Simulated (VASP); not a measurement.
The system is CaSiH6.

```xyz
8
Lattice="3.1363 0.0000 0.0000 0.0000 2.7826 3.5590 0.0000 -2.7826 3.5590" Properties=species:S:1:pos:R:3 pbc="T T T"
Ca    1.5681    0.0000    4.0863
Si    0.0000    0.0000    6.8577
H     0.0000    1.6597    4.4213
H     0.0000   -1.6597    4.4213
H     0.0000    0.0000    2.7070
H     1.5681    1.7712    2.6077
H     1.5681   -1.7712    2.6077
H     1.5681    0.0000    0.7630
```

* Program: VASP 6.6.1
* Task: relaxation of cell and atoms
* Functional: r2SCAN
* Dispersion: rVV10
* Potentials or basis: VASP PAW PBE potentials, release 64 (Ca_sv, Si, H)
* Cutoff: 600 eV
* k mesh: 8 × 6 × 6
* Occupations: fermi-dirac, width 0.03 eV
* Spin: no spin polarisation

At the start: pressure 0.8 GPa; volume 7.77 Å³/atom.

Task: How do energy, volume and symmetry change on relaxing?

Result: Over 17 steps the energy falls by 7.1 meV/atom and the volume is 8.08 Å³/atom (+4.1 %); space group Amm2 (No. 38, to 0.1 Å) before and after.

Step by step:
```tsv
step	energy change (eV)	largest force (eV/Å)	pressure (GPa)	volume (Å³)
1	0.0000	0.5890	0.76	62.12
2	-0.0232	0.1509	1.16	62.45
3	-0.0290	0.2215	1.51	62.72
4	-0.0455	0.1312	0.47	63.73
5	-0.0503	0.0805	-0.47	64.72
6	-0.0503	0.0791	-0.42	64.67
7	-0.0530	0.0583	-0.20	64.56
8	-0.0551	0.0567	0.21	64.37
9	-0.0551	0.0559	0.28	64.34
10	-0.0560	0.0377	0.03	64.54
11	-0.0561	0.0448	-0.07	64.63
12	-0.0564	0.0368	0.03	64.67
13	-0.0564	0.0289	0.01	64.66
14	-0.0566	0.0106	-0.01	64.69
15	-0.0566	0.0132	-0.02	64.70
16	-0.0567	0.0117	0.00	64.69
17	-0.0567	0.0087	0.05	64.65
```

Final structure:
```
Ca Si H
1.0
     3.08294    0.00000    0.00000
     0.00000    2.87979    3.64079
     0.00000   -2.87979    3.64079
Ca Si H
1 1 6
Direct
  0.50000 0.57747 0.57747
  0.00000 0.96961 0.96961
  0.00000 0.90931 0.31480
  0.00000 0.31480 0.90931
  0.00000 0.38717 0.38717
  0.50000 0.68923 0.04341
  0.50000 0.04341 0.68923
  0.50000 0.10901 0.10901
```

Caveat: the PAW data sets were made with another functional, which shifts forces and pressure a little.

Cost: the VASP run behind this (8 atoms in its input) took 23 min (wall time) on one MPI rank of AMD EPYC 9R45 (Zen 5). Launch command: `mpirun -np 1 vasp_std > vasp.out`. The host was shared, so the time is rough.
